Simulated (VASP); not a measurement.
# Ga8BiP7 (a cell with a defect) in VASP: single point with PBEsol

Aim: the single point of Ga8BiP7 (a cell with a defect) with PBEsol.

Program: VASP 6.6.1. These are calculated values, not measurements. Logs are shortened: lines on timing, memory, paths and dates and some standing lists are left out, and cuts for length are marked.

### Step 1. The cell of the first run

The cell holds a defect, 16 atoms: a = 7.691 Å, b = 7.691 Å, c = 7.691 Å, α = 60.00°, β = 60.00°, γ = 60.00°.

### Step 2. Single point, PBEsol

File INCAR:

```
SYSTEM = Ga8BiP7
ALGO = Normal ; EDIFF = 1E-6
ENCUT = 400 ; GGA = PS
GGA_COMPAT = .False. ; ISIF = 2
ISMEAR = -1 ; ISYM = 0
LASPH = .True. ; LCHARG = .False.
LREAL = .False. ; LWAVE = .False.
NBANDS = 91 ; NELM = 120
PREC = Accurate ; SIGMA = 0.05
```

File KPOINTS:

```
Automatic mesh
0
Gamma
  1 1 1
  0.25 0.25 0.25
```

File POSCAR:

```
Ga8BiP7
1.0
    0.0000000000      5.4384880000      5.4384880000
    5.4384880000      0.0000000000      5.4384880000
    5.4384880000      5.4384880000      0.0000000000
Ga P Bi
8 7 1
Direct
    0.0059500000      0.9991250000      0.9889770000
    0.5048920000      0.4987580000      0.5055490000
    0.0001120000      0.0014280000      0.4983560000
    0.4971470000      0.4995360000      0.0000420000
    0.9892510000      0.5072350000      0.0009720000
    0.5075460000      0.9987100000      0.4960940000
    0.4888750000      0.0119550000      0.9967520000
    0.0082990000      0.4975270000      0.5009250000
    0.1165330000      0.1245880000      0.1371120000
    0.1272050000      0.1358580000      0.6105230000
    0.6184740000      0.6322140000      0.1150710000
    0.1152910000      0.6327030000      0.1232930000
    0.6313480000      0.1265990000      0.6160300000
    0.6282020000      0.1262230000      0.1259590000
    0.1250790000      0.6252560000      0.6229570000
    0.6301850000      0.6266490000      0.6199040000
```

Potentials or basis: VASP PAW PBE potentials, release 64 (Ga_d, P, Bi_d).

Run with:

```bash
> cat potpaw_PBE.64/Ga_d/POTCAR potpaw_PBE.64/P/POTCAR potpaw_PBE.64/Bi_d/POTCAR > POTCAR
> mpirun -np 1 vasp_std > vasp.out
```

OUTCAR:

```text
SYSTEM = Ga8BiP7
   EDIFF = 1E-6
   ENCUT = 400
   GGA = PS
   ISIF = 2
   ISMEAR = -1
   ISYM = 0
   LASPH = .True.
   LREAL = .False.
   NELM = 120
   PREC = Accurate

 ion  position               nearest neighbor table
   1  0.006  0.999  0.989-  12 2.30  14 2.37  10 2.38   9 2.42
   2  0.505  0.499  0.506-  16 2.31  13 2.34  15 2.39  11 2.45
   3  0.000  0.001  0.498-   9 2.27  13 2.32  10 2.35  15 2.36
   4  0.497  0.500  0.000-  11 2.32  14 2.35  16 2.39  12 2.40
   5  0.989  0.507  0.001-  11 2.33  12 2.35  15 2.37   9 2.40
   6  0.508  0.999  0.496-  14 2.32  13 2.33  16 2.34  10 2.39
[... 8 lines left out ...]
  15  0.125  0.625  0.623-   8 2.30   3 2.36   5 2.37   2 2.39
  16  0.630  0.627  0.620-   2 2.31   6 2.34   8 2.37   4 2.39

IMPORTANT INFORMATION: All symmetrisations will be switched off!
NOSYMM: (Re-)initialisation of all symmetry stuff for point group C_1.

----------------------------------------------------------------------------------------

                                     Primitive cell

  volume of cell :     321.7100

  direct lattice vectors                    reciprocal lattice vectors
     0.000000000  5.438488000  5.438488000    -0.091937318  0.091937318  0.091937318
     5.438488000  0.000000000  5.438488000     0.091937318 -0.091937318  0.091937318
     5.438488000  5.438488000  0.000000000     0.091937318  0.091937318 -0.091937318

  length of vectors
     7.691183488  7.691183488  7.691183488     0.159240106  0.159240106  0.159240106

  position of ions in fractional coordinates (direct lattice)
     0.005950000  0.999125000  0.988977000
     0.504892000  0.498758000  0.505549000
     0.000112000  0.001428000  0.498356000
     0.497147000  0.499536000  0.000042000
     0.989251000  0.507235000  0.000972000
     0.507546000  0.998710000  0.496094000
[... 8 lines left out ...]
     0.125079000  0.625256000  0.622957000
     0.630185000  0.626649000  0.619904000

  ion indices of the primitive-cell ions
   primitive index   ion index
                 1           1
                 2           2
                 3           3
                 4           4
                 5           5
                 6           6
[... 8 lines left out ...]
                15          15
                16          16

----------------------------------------------------------------------------------------

 KPOINTS: Automatic mesh

Automatic generation of k-mesh.
 Grid dimensions read from file:
 generate k-points for:    1    1    1

 Generating k-lattice:

  Cartesian coordinates                     Fractional coordinates (reciprocal lattice)
    -0.091937318  0.091937318  0.091937318     1.000000000  0.000000000  0.000000000
     0.091937318 -0.091937318  0.091937318     0.000000000  1.000000000  0.000000000
     0.091937318  0.091937318 -0.091937318     0.000000000  0.000000000  1.000000000

  Length of vectors
     0.159240106  0.159240106  0.159240106

  Shift w.r.t. Gamma in fractional coordinates (k-lattice)
     0.250000000  0.250000000  0.250000000

 Subroutine IBZKPT returns following result:
 ===========================================

 Found      4 irreducible k-points:

 Following reciprocal coordinates:
            Coordinates               Weight
  0.250000  0.250000  0.250000      2.000000
  0.250000  0.000000  0.000000      2.000000
  0.000000  0.000000 -0.250000      2.000000
  0.000000  0.250000  0.000000      2.000000
   k-points           NKPTS =      4   k-points in BZ     NKDIM =      4   number of bands    NBANDS=     91
   number of dos      NEDOS =    301   number of ions     NIONS =     16
   total plane-waves  NPLWV = 125000
   dimension x,y,z NGX =    50 NGY =   50 NGZ =   50
   dimension x,y,z NGXF=   100 NGYF=  100 NGZF=  100
   ions per type =               8   7   1
   NGX,Y,Z   is equivalent  to a cutoff of  10.81, 10.81, 10.81 a.u.
   NGXF,Y,Z  is equivalent  to a cutoff of  21.62, 21.62, 21.62 a.u.
 SYSTEM =  Ga8BiP7
   PREC   = accura    normal or accurate (medium, high low for compatibility)
   ISTART =      0    job   : 0-new  1-cont  2-samecut
   ICHARG =      2    charge: 1-file 2-atom 10-const
   ISPIN  =      1    spin polarized calculation?
   LNONCOLLINEAR =      F non collinear calculations
   LSORBIT =      F    spin-orbit coupling
   LASPH  =      T    aspherical Exc in radial PAW
   ENCUT  =  400.0 eV  29.40 Ry    5.42 a.u.  12.54 12.54 12.54*2*pi/ulx,y,z
   NELM   =    120;   NELMIN=  2; NELMDL= -5     # of ELM steps
   EDIFF  = 0.1E-05   stopping-criterion for ELM
   LREAL  =      F    real-space projection
   EDIFFG = 0.1E-04   stopping-criterion for IOM
   NSW    =      0    number of steps for IOM
   IBRION =     -1    ionic relax: 0-MD 1-quasi-New 2-CG
   NFREE  =      0    steps in history (QN), initial steepest desc. (CG)
   ISIF   =      2    stress and relaxation
   ISYM   =      0    0-nonsym 1-usesym 2-fastsym
   POTIM  = 0.5000    time-step for ionic-motion
   TEBEG  =    0.0;   TEEND  =   0.0 temperature during run
   PSTRESS=    0.0 pullay stress
   NELECT =     154.0000    total number of electrons
   NUPDOWN=      -1.0000    fix difference up-down
   EMIN   =  10.00;   EMAX   =-10.00  energy-range for DOS
   EFERMI =   0.00;   METHOD = LEGACY
   ISMEAR =    -1;   SIGMA  =   0.05  broadening in eV -4-tet -1-fermi 0-gaus
   EFERMI_NEDOS =   21; number of points for ismear=-14 and -15
   IALGO  =     38    algorithm
   IMIX   =      4    mixing-type and parameters
     AMIX     =   0.40;   BMIX     =  1.00
     AMIX_MAG =   1.60;   BMIX_MAG =  1.00
  volume/ion in A,a.u.               =      20.11       135.69
  Fermi-wavevector in a.u.,A,eV,Ry     =   1.280640  2.420058 22.314066  1.640038
  Thomas-Fermi vector in A             =   2.413056
   LORBIT       =      0    0 simple, 1 ext, 2 COOP (PROOUT), +10 PAW based schemes
   GGA     = PS    functional components
   LHFCALC =     F    Hartree Fock is set to
   AEXX    =    0.0000 exact exchange contribution
   IVDW    =     0    specifies the selected vdW correction
   LEPSILON=     F    determine dielectric tensor
   LRPA    =     F    only Hartree local field effects (RPA)
 non-spin polarized calculation
  energy-cutoff  :      400.00
  volume of cell :      321.71
 maximum number of plane-waves:      5861
 NGX is ok and might be reduce to    50

 number of electron     154.0000029 magnetization

 Free energy of the ion-electron system (eV)
  ---------------------------------------------------
  ext. energy  EPLUGINS =         0.00000000
  ---------------------------------------------------
  free energy    TOTEN  =       -65.66029295 eV

  energy without entropy =      -65.66029204  energy(sigma->0) =      -65.66029250

 E-fermi :   6.1031     XC(G=0): -10.1734

 val. band max:        5.3741686993   @ k =   0.0000   0.2500   0.0000
 cond. band min:       6.8711885891   @ k =   0.2500   0.0000   0.0000
 fundamental gap:      1.4970198898
 Fermi energy:         6.1030552913

 k-point     1 :       0.2500    0.2500    0.2500
  band No.  band energies     occupation
      1     -17.3309      2.00000
      2     -17.3007      2.00000
      3     -17.2616      2.00000
      4     -17.1483      2.00000
      5     -17.1389      2.00000
      6      -9.9274      2.00000
[... 81 lines left out ...]
     88       8.1733      0.00000
     89       9.4069      0.00000

 k-point     2 :       0.2500    0.0000    0.0000
  band No.  band energies     occupation
      1     -17.3309      2.00000
      2     -17.3008      2.00000
      3     -17.2616      2.00000
      4     -17.1483      2.00000
      5     -17.1389      2.00000
      6      -9.9274      2.00000
[... 81 lines left out ...]
     88       8.2806      0.00000
     89       9.3668      0.00000

 k-point     3 :       0.0000    0.0000   -0.2500
  band No.  band energies     occupation
      1     -17.3309      2.00000
      2     -17.3008      2.00000
      3     -17.2616      2.00000
      4     -17.1483      2.00000
      5     -17.1389      2.00000
      6      -9.9288      2.00000
[... 81 lines left out ...]
     88       8.2274      0.00000
     89       9.3453      0.00000

 k-point     4 :       0.0000    0.2500    0.0000
  band No.  band energies     occupation
      1     -17.3309      2.00000
      2     -17.3008      2.00000
      3     -17.2616      2.00000
      4     -17.1483      2.00000
      5     -17.1389      2.00000
      6      -9.9272      2.00000
[... 81 lines left out ...]
     88       8.2381      0.00000
     89       9.3877      0.00000
 [bands above 89 left out]

------------------------ aborting loop because EDIFF is reached ----------------------------------------

  FORCE on cell =-STRESS in cart. coord.  units (eV):
  Direction    XX          YY          ZZ          XY          YZ          ZX
  --------------------------------------------------------------------------------------
  -------------------------------------------------------------------------------------
  Total       21.2354188     21.0863833     21.8412382     -0.1172492      0.3179112      2.1986304
  in kB      105.7564569    105.0142316    108.7735537     -0.5839235      1.5832587     10.9496008
  external PRESSURE =     106.5147474 kB  Pullay stress =       0.0000000 kB

 VOLUME and BASIS-vectors are now :
 -----------------------------------------------------------------------------
  energy-cutoff  :      400.00
  volume of cell :      321.71
      direct lattice vectors                 reciprocal lattice vectors
     0.000000000  5.438488000  5.438488000    -0.091937318  0.091937318  0.091937318
     5.438488000  0.000000000  5.438488000     0.091937318 -0.091937318  0.091937318
     5.438488000  5.438488000  0.000000000     0.091937318  0.091937318 -0.091937318

 POSITION                                       TOTAL-FORCE (eV/Angst)
 -----------------------------------------------------------------------------------
     10.81227      5.41090      5.46609         0.607233     -0.103457      0.235618
      5.46191      5.49527      5.45834        -2.759039     -3.115588     -2.333897
      2.71807      2.71091      0.00838         0.090930      0.407056     -0.225408
      2.71695      2.70396      5.42045         1.770754      1.459739     -1.887825
      2.76388      5.38532      8.13862        -0.272028      0.092582     -0.075867
      8.12947      5.45828      8.19176         2.275763     -2.369860      2.033145
[... 8 lines left out ...]
      6.78839      4.06818      4.08069         0.122619      0.604715      0.267828
      6.77936      6.79859      6.83528         0.420048      1.110431      0.107207
 -----------------------------------------------------------------------------------
    total drift:                                0.001302      0.000786      0.002100

  FREE ENERGIE OF THE ION-ELECTRON SYSTEM (eV)
  ---------------------------------------------------
  free  energy   TOTEN  =       -65.6602929494 eV

  energy  without entropy=      -65.6602920433  energy(sigma->0) =      -65.66029250
```

Run time: 3.1 min. Hardware: 1 thread of Intel Xeon 8481C, shared host; peak memory 0.35 GiB.

What came out:

- Free energy: -65.6603 eV
- Pressure: 10.7 GPa
- Largest force: 4.771 eV/Å
- Band gap on the k mesh: 1.50 eV

Forces in eV/Å, atoms in the order of the input:
```
Ga   0.607 -0.103  0.236
Ga  -2.759 -3.116 -2.334
Ga   0.091  0.407 -0.225
Ga   1.771  1.460 -1.888
Ga  -0.272  0.093 -0.076
Ga   2.276 -2.370  2.033
Ga  -0.200  0.436  0.137
Ga  -1.621  1.114  1.986
P   -0.596 -0.877  0.554
P   -0.344  0.841 -0.284
P    0.691  0.320 -0.189
P   -0.444  0.488  0.041
P    0.591 -0.001 -0.344
P   -0.334 -0.407 -0.021
P    0.123  0.605  0.268
Bi   0.420  1.110  0.107
```

Stress tensor (GPa, compression positive):
```
10.58 -0.06  1.09
-0.06 10.50  0.16
 1.09  0.16 10.88
```

Caveat: the PAW data sets were made with another functional, which shifts forces and pressure a little; spin-orbit coupling is left out, which moves the levels of the heavy elements.
